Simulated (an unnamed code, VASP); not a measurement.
## Two plane-wave programs on SiC

Contents of INCAR:

```
SYSTEM = SiC
ALGO = Normal
DIPOL = 0.5 0.5 0.500
EDIFF = 1E-6
ENCUT = 520
GGA = PE
IDIPOL = 3
ISIF = 2
ISMEAR = -1
LASPH = .True.
LCHARG = .False.
LDIPOL = .True.
LREAL = .False.
LWAVE = .False.
NBANDS = 16
NELM = 60
PREC = Accurate
SIGMA = 0.02
```

The input KPOINTS:

```
k-points
0
Gamma
  8 5 1
  0 0 0
```

File POSCAR:

```
SiC
1.0
    3.0919181390      0.0000000000      0.0000000000
    0.0000000000      5.0742764844      0.0000000000
    0.0000000000      0.0000000000     16.8926000000
Si C
2 2
Direct
    0.7500000000      0.5802862739      0.5025010309
    0.2500000000      0.0802897653      0.4974966617
    0.7500000000      0.9197095827      0.4905825466
    0.2500000000      0.4197143781      0.5094197608
```

Input for the unnamed code:

```yaml
crystal:
  lattice:
    - [3.091918139, 0.0, 0.0]
    - [0.0, 5.0742764844, 0.0]
    - [0.0, 0.0, 16.8926]
  atoms:
    - { symbol: Si, position: [0.75, 0.5802862739, 0.5025010309] }
    - { symbol: C, position: [0.75, 0.9197095827, 0.4905825466] }
    - { symbol: Si, position: [0.25, 0.0802897653, 0.4974966617] }
    - { symbol: C, position: [0.25, 0.4197143781, 0.5094197608] }
  periodic: [true, true, false]
kpoints:
  mp_grid: { grid: [8, 5, 1] }
scf:
  occupations: { method: fermi_dirac, width: 0.02 }
hamiltonian:
  xc: pbe
  pseudopotentials: { kind: paw }
output:
  forces: true
  stress: true
  eigenvalues: true
```

Alike in both runs: task single point; functional PBE; k mesh 8 × 5 × 1; occupations fermi-dirac, width 0.02 eV; no spin polarisation.

|  | VASP | unnamed code |
| --- | --- | --- |
| version | VASP 6.6.1 | unnamed code |
| potentials or method | VASP PAW PBE potentials, release 64 (Si, C) | PAW with the unnamed code's default frozen-core files, scalar-relativistic |
| plane-wave cutoff (eV) | 520 | 420 |
| valence electrons in the cell | 16 | 16 |

```csv
,VASP,unnamed code,unnamed code less VASP
gap on the k mesh at the Fermi level (eV),2.79,2.80,+0.010
rms of the force components (eV/Å),0.004,0.003,-0.0005
```

The functional is the same, so the differences come from potentials, cutoffs and numerics. The unnamed code's warnings: slab cell height set, structure snapped to symmetry.

Time and hardware:

|  | unnamed code | VASP |
| --- | --- | --- |
| wall time | 7 s | not given |
| run on | 1 thread | 1 core |
| processor | Intel Xeon 6975P-C (Granite Rapids) | Intel Xeon 6975P-C (Granite Rapids) |
| launch command | `dft run input.yaml --threads 1 --pin off --max-ram 3584MiB --backend cpu --events-out ev --progress --plain --runs-dir out` | `mpirun -np 1 vasp_std > vasp.out` |

Each time is that of a single run on a shared host, so it is rough. A run may also have computed things that aren't shown. The unnamed code was a development build.
